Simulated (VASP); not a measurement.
# KSn4S8 in VASP: single point with PBE+D3(BJ)

Aim: the single point of KSn4S8 with PBE+D3(BJ).

Program: VASP 6.6.1. These are calculated values, not measurements. Logs are shortened: lines on timing, memory, paths and dates and some standing lists are left out, and cuts for length are marked.

### Step 1. The cell of the first run

The cell holds a slab with vacuum, 13 atoms: a = 7.400 Å, b = 7.400 Å, c = 15.900 Å, α = 90.00°, β = 90.00°, γ = 120.00°.

### Step 2. Single point, PBE+D3(BJ), collinear spin, zero start

Contents of INCAR:

```
SYSTEM = KSn4S8
  PREC = Accurate
  ENCUT = 520
  EDIFF = 1E-7
  ISMEAR = -1
  SIGMA = 0.05
  LREAL = .False.
  LASPH = .True.
  NELM = 150
  ALGO = Normal
  ISIF = 2
  LWAVE = .False.
  LCHARG = .False.
  ISPIN = 2
  MAGMOM = 0 0 0 0 0 0 0 0 0 0 0 0 0
  LORBIT = 11
  GGA = PE
  IVDW = 12
  NBANDS = 72
  LUSENCCL = .False.
```

Contents of KPOINTS:

```
Automatic mesh
0
Gamma
  2 2 1
  0 0 0
```

Contents of POSCAR:

```
KSn4S8
1.0
    7.4000000000      0.0000000000      0.0000000000
   -3.7000000000      6.4085880000      0.0000000000
    0.0000000000      0.0000000000     15.9000000000
Sn S K
4 8 1
Direct
    0.0001165457     -0.0006547464      0.1547233333
   -0.0017877394      0.4982010078      0.1516427673
    0.4976232023     -0.0007006224      0.1545404403
    0.4976478096      0.4969453490      0.1543371069
    0.3317155867      0.1651711734      0.2500601887
    0.1666571183      0.3289907231      0.0616506918
    0.3319966941      0.6654812261      0.2492595597
    0.1669650498      0.8362403700      0.0617878616
    0.8312640784      0.1637214001      0.2494805660
    0.6608312485      0.3293933079      0.0615524528
    0.8318176847      0.6659529369      0.2493422642
    0.6657302382      0.8324223682      0.0633810063
    0.6634472760      0.8296840115      0.3866696855
```

Potentials or basis: VASP PAW PBE potentials, release 64 (Sn_d, S, K_sv).

Launch:

```bash
$ cat potpaw_PBE.64/Sn_d/POTCAR potpaw_PBE.64/S/POTCAR potpaw_PBE.64/K_sv/POTCAR > POTCAR
$ mpirun -np 1 vasp_std > vasp.out
```

OUTCAR:

```text
SYSTEM = KSn4S8
   PREC = Accurate
   ENCUT = 520
   EDIFF = 1E-7
   ISMEAR = -1
   LREAL = .False.
   LASPH = .True.
   NELM = 150
   ISIF = 2
   ISPIN = 2
   LORBIT = 11
   GGA = PE
   IVDW = 12
 IVDW          = 12

 ion  position               nearest neighbor table
   1  0.000  0.999  0.155-   6 2.58   8 2.58  12 2.59   5 2.61  11 2.61   9 2.61   3 3.68   4 3.68
                             2 3.70   2 3.70   4 3.72   3 3.72
   2  0.998  0.498  0.152-  10 2.59   6 2.59   8 2.60   7 2.64  11 2.65   9 2.65   3 3.70   1 3.70
                             4 3.70   4 3.70   1 3.70   3 3.70
   3  0.498  0.999  0.155-  10 2.58   8 2.58  12 2.59   5 2.61   7 2.62   9 2.62   1 3.68   4 3.68
                             2 3.70   2 3.70   4 3.72   1 3.72
   4  0.498  0.497  0.154-  10 2.58   6 2.58  12 2.59   5 2.61   7 2.62  11 2.62   1 3.68   3 3.68
                             2 3.70   2 3.70   3 3.72   1 3.72
   5  0.332  0.165  0.250-   1 2.61   3 2.61   4 2.61
   6  0.167  0.329  0.062-   1 2.58   4 2.58   2 2.59
   7  0.332  0.665  0.249-   3 2.62   4 2.62   2 2.64  13 3.05
   8  0.167  0.836  0.062-   1 2.58   3 2.58   2 2.60
   9  0.831  0.164  0.249-   1 2.61   3 2.62   2 2.65  13 3.06
  10  0.661  0.329  0.062-   3 2.58   4 2.58   2 2.59
  11  0.832  0.666  0.249-   1 2.61   4 2.62   2 2.65  13 3.05
  12  0.666  0.832  0.063-   1 2.59   3 2.59   4 2.59
  13  0.663  0.830  0.387-   7 3.05  11 3.05   9 3.06

  LATTYP: Found a hexagonal cell.
 ALAT       =     7.4000000000
 C/A-ratio  =     2.1486486486

  Lattice vectors:

 A1 = (   7.4000000000,   0.0000000000,   0.0000000000)
 A2 = (  -3.7000000000,   6.4085880000,   0.0000000000)
 A3 = (   0.0000000000,   0.0000000000,  15.9000000000)

Analysis of symmetry for initial positions (statically):
=====================================================================
 Subroutine PRICEL returns:
 Original cell was already a primitive cell.

 Routine SETGRP: Setting up the symmetry group for a
 hexagonal supercell.

 Subroutine GETGRP returns: Found  1 space group operations
 (whereof  1 operations were pure point group operations)
 out of a pool of 24 trial point group operations.

The static configuration has the point symmetry C_1 .

Analysis of symmetry for dynamics (positions and initial velocities):
=====================================================================
 Subroutine PRICEL returns:
 Original cell was already a primitive cell.

 Routine SETGRP: Setting up the symmetry group for a
 hexagonal supercell.

 Subroutine GETGRP returns: Found  1 space group operations
 (whereof  1 operations were pure point group operations)
 out of a pool of 24 trial point group operations.

The dynamic configuration has the point symmetry C_1 .

Analysis of structural, dynamic, and magnetic symmetry:
=====================================================================
 Subroutine PRICEL returns:
 Original cell was already a primitive cell.

 Routine SETGRP: Setting up the symmetry group for a
 hexagonal supercell.

 Subroutine GETGRP returns: Found  1 space group operations
 (whereof  1 operations were pure point group operations)
 out of a pool of 24 trial point group operations.

The overall configuration has the point symmetry C_1 .

 Subroutine INISYM returns: Found  1 space group operations
 (whereof  1 operations are pure point group operations),
 and found     1 'primitive' translations

----------------------------------------------------------------------------------------

                                     Primitive cell

  volume of cell :     754.0345

  direct lattice vectors                    reciprocal lattice vectors
     7.400000000  0.000000000  0.000000000     0.135135135  0.078020307 -0.000000000
    -3.700000000  6.408588000  0.000000000     0.000000000  0.156040613  0.000000000
     0.000000000  0.000000000 15.900000000     0.000000000 -0.000000000  0.062893082

  length of vectors
     7.400000000  7.400000010 15.900000000     0.156040613  0.156040613  0.062893082

[... 80 lines left out ...]
   NELM   =    150;   NELMIN=  2; NELMDL= -5     # of ELM steps
   EDIFF  = 0.1E-06   stopping-criterion for ELM
   LREAL  =      F    real-space projection
   EDIFFG = 0.1E-05   stopping-criterion for IOM
   NSW    =      0    number of steps for IOM
   IBRION =     -1    ionic relax: 0-MD 1-quasi-New 2-CG
   NFREE  =      0    steps in history (QN), initial steepest desc. (CG)
   ISIF   =      2    stress and relaxation
   ISYM   =      2    0-nonsym 1-usesym 2-fastsym
   POTIM  = 0.5000    time-step for ionic-motion
   TEBEG  =    0.0;   TEEND  =   0.0 temperature during run
   PSTRESS=    0.0 pullay stress
   NELECT =     113.0000    total number of electrons
   NUPDOWN=      -1.0000    fix difference up-down
   EMIN   =  10.00;   EMAX   =-10.00  energy-range for DOS
   EFERMI =   0.00;   METHOD = LEGACY
   ISMEAR =    -1;   SIGMA  =   0.05  broadening in eV -4-tet -1-fermi 0-gaus
   EFERMI_NEDOS =   21; number of points for ismear=-14 and -15
   IALGO  =     38    algorithm
   IMIX   =      4    mixing-type and parameters
     AMIX     =   0.40;   BMIX     =  1.00
     AMIX_MAG =   1.60;   BMIX_MAG =  1.00
  volume/ion in A,a.u.               =      58.00       391.42
  Fermi-wavevector in a.u.,A,eV,Ry     =   0.869569  1.643247 10.288042  0.756150
  Thomas-Fermi vector in A             =   1.988410
   LORBIT       =     11    0 simple, 1 ext, 2 COOP (PROOUT), +10 PAW based schemes
   GGA     = PE    functional components
   LHFCALC =     F    Hartree Fock is set to
   AEXX    =    0.0000 exact exchange contribution
   IVDW    =    12    specifies the selected vdW correction
   LEPSILON=     F    determine dielectric tensor
   LRPA    =     F    only Hartree local field effects (RPA)
 spin polarized calculation
  energy-cutoff  :      520.00
  volume of cell :      754.03
 maximum number of plane-waves:     20346
 NGX is ok and might be reduce to    56
   NGX = 27   NGY = 27   NGZ = 59

 number of electron     113.0000012 magnetization      -0.0000009

 number of electron     113.0000012 magnetization       0.0000000

 Free energy of the ion-electron system (eV)
  ---------------------------------------------------
  ext. energy  EPLUGINS =         0.00000000
  ---------------------------------------------------
  free energy    TOTEN  =       -55.28114638 eV

  energy without entropy =      -55.24477915  energy(sigma->0) =      -55.26296277

 E-fermi :   0.1944     XC(G=0):  -4.4593

 val. band max:        0.1842329830   @ k =   0.0000   0.0000   0.0000
 cond. band min:       0.2015536481   @ k =   0.0000   0.0000   0.0000
 fundamental gap:      0.0173206651
 Fermi energy:         0.1943568802

 spin component 1

 k-point     1 :       0.0000    0.0000    0.0000
  band No.  band energies     occupation
      1     -31.4847      1.00000
      2     -22.0011      1.00000
      3     -21.9951      1.00000
      4     -21.9832      1.00000
      5     -21.9266      1.00000
      6     -21.9183      1.00000
[... 273 lines left out ...]
     67       4.3815      0.00000
     68       4.5467      0.00000
 Fermi energy:         0.1943568802

 spin component 2

 k-point     1 :       0.0000    0.0000    0.0000
  band No.  band energies     occupation
      1     -31.4847      1.00000
      2     -22.0011      1.00000
      3     -21.9951      1.00000
      4     -21.9832      1.00000
      5     -21.9266      1.00000
      6     -21.9183      1.00000
[... 273 lines left out ...]
     67       4.3815      0.00000
     68       4.5467      0.00000
 [bands above 68 left out]

------------------------ aborting loop because EDIFF is reached ----------------------------------------

 Edisp (eV)   -3.00405

 E8    (eV) :    -1.3234

  FORCE on cell =-STRESS in cart. coord.  units (eV):
  Direction    XX          YY          ZZ          XY          YZ          ZX
  --------------------------------------------------------------------------------------
  -------------------------------------------------------------------------------------
  Total       1.52322     1.42224    -0.47065     0.02744     0.00788    -0.00062
  in kB       3.23654     3.02198    -1.00005     0.05830     0.01674    -0.00132
  external pressure =        1.75 kB  Pullay stress =        0.00 kB

 VOLUME and BASIS-vectors are now :
 -----------------------------------------------------------------------------
  energy-cutoff  :      520.00
  volume of cell :      754.03
      direct lattice vectors                 reciprocal lattice vectors
     7.400000000  0.000000000  0.000000000     0.135135135  0.078020307 -0.000000000
    -3.700000000  6.408588000  0.000000000     0.000000000  0.156040613  0.000000000
     0.000000000  0.000000000 15.900000000     0.000000000 -0.000000000  0.062893082

 POSITION                                       TOTAL-FORCE (eV/Angst)
 -----------------------------------------------------------------------------------
     -3.69672      6.40439      2.46010        -0.013284     -0.013050      0.011347
      5.54343      3.19277      2.41112        -0.000306      0.004308     -0.033154
     -0.01500      6.40410      2.45719         0.013265     -0.014529      0.015886
      1.84390      3.18472      2.45396        -0.001431      0.021199      0.022970
      1.84356      1.05851      3.97596        -0.006048     -0.010675     -0.004520
      0.01600      2.10837      0.98025        -0.004469     -0.003369      0.001603
     -0.00551      4.26479      3.96323        -0.002656     -0.003582     -0.003465
     -1.85855      5.35912      0.98243        -0.001789     -0.000624      0.000711
      5.54558      1.04922      3.96674         0.000187      0.017932     -0.015140
      3.67140      2.11095      0.97868         0.004689     -0.001134      0.000877
      3.69143      4.26782      3.96454         0.008722     -0.006827     -0.010076
      1.84644      5.33465      1.00776         0.002934      0.006351     -0.006809
      1.83968      5.31710      6.14805         0.000187      0.003999      0.019769
 -----------------------------------------------------------------------------------
    total drift:                                0.000088      0.000425     -0.001280

  FREE ENERGIE OF THE ION-ELECTRON SYSTEM (eV)
  ---------------------------------------------------
  free  energy   TOTEN  =       -58.2851915609 eV

  energy  without entropy=      -58.2488243321  energy(sigma->0) =      -58.26700795

 total charge

# of ion       s       p       d       tot
------------------------------------------
    1        1.056   0.989  10.132  12.177
    2        1.113   0.941  10.112  12.166
    3        1.061   0.985  10.130  12.176
    4        1.065   0.982  10.128  12.175
    5        1.355   2.345   0.000   3.700
    6        1.360   2.335   0.000   3.696
    7        1.349   2.369   0.000   3.718
    8        1.360   2.336   0.000   3.696
    9        1.349   2.369   0.000   3.718
   10        1.360   2.335   0.000   3.695
   11        1.349   2.369   0.000   3.718
   12        1.360   2.338   0.000   3.698
   13        1.959   5.572   0.028   7.559
--------------------------------------------------
tot         17.098  28.263  40.531  85.892

 magnetization (x)

# of ion       s       p       d       tot
------------------------------------------
    1       -0.000  -0.000  -0.000  -0.000
    2        0.000  -0.000  -0.000  -0.000
    3       -0.000  -0.000  -0.000  -0.000
    4       -0.000  -0.000  -0.000  -0.000
    5        0.000   0.000   0.000   0.000
    6        0.000   0.000   0.000   0.000
    7        0.000   0.000   0.000   0.000
    8        0.000   0.000   0.000   0.000
    9        0.000   0.000   0.000   0.000
   10        0.000   0.000   0.000   0.000
   11        0.000  -0.000   0.000  -0.000
   12        0.000   0.000   0.000   0.000
   13        0.000   0.000  -0.000   0.000
--------------------------------------------------
tot          0.000   0.000  -0.000   0.000
```

Wall time 1.9 min (1 × NVIDIA H100 80GB with 1 thread of AMD EPYC 7R13 (Zen 3), shared host); peak memory 1.9 GiB.

Results:

| Property | Result |
| --- | --- |
| Free energy | -58.2852 eV |
| Largest force | 0.033 eV/Å |
| Net moment | 0.00 μB per cell |
| Valence electrons inside the program's atomic spheres | Sn 12.18, 12.17 (each value once); S 3.70, 3.72, 3.69 (each value once); K 7.56 |
| Dispersion energy per atom | -0.231 eV |

Forces in eV/Å, atoms in the order of the input:
```
Sn  -0.013 -0.013  0.011
Sn   0.000  0.004 -0.033
Sn   0.013 -0.015  0.016
Sn  -0.001  0.021  0.023
S   -0.006 -0.011 -0.005
S   -0.004 -0.003  0.002
S   -0.003 -0.004 -0.003
S   -0.002 -0.001  0.001
S    0.000  0.018 -0.015
S    0.005 -0.001  0.001
S    0.009 -0.007 -0.010
S    0.003  0.006 -0.007
K    0.000  0.004  0.020
```

Caveat: the k points lie up to 0.49 Å⁻¹ apart; spin-orbit coupling is left out, which moves the levels of the heavy elements.
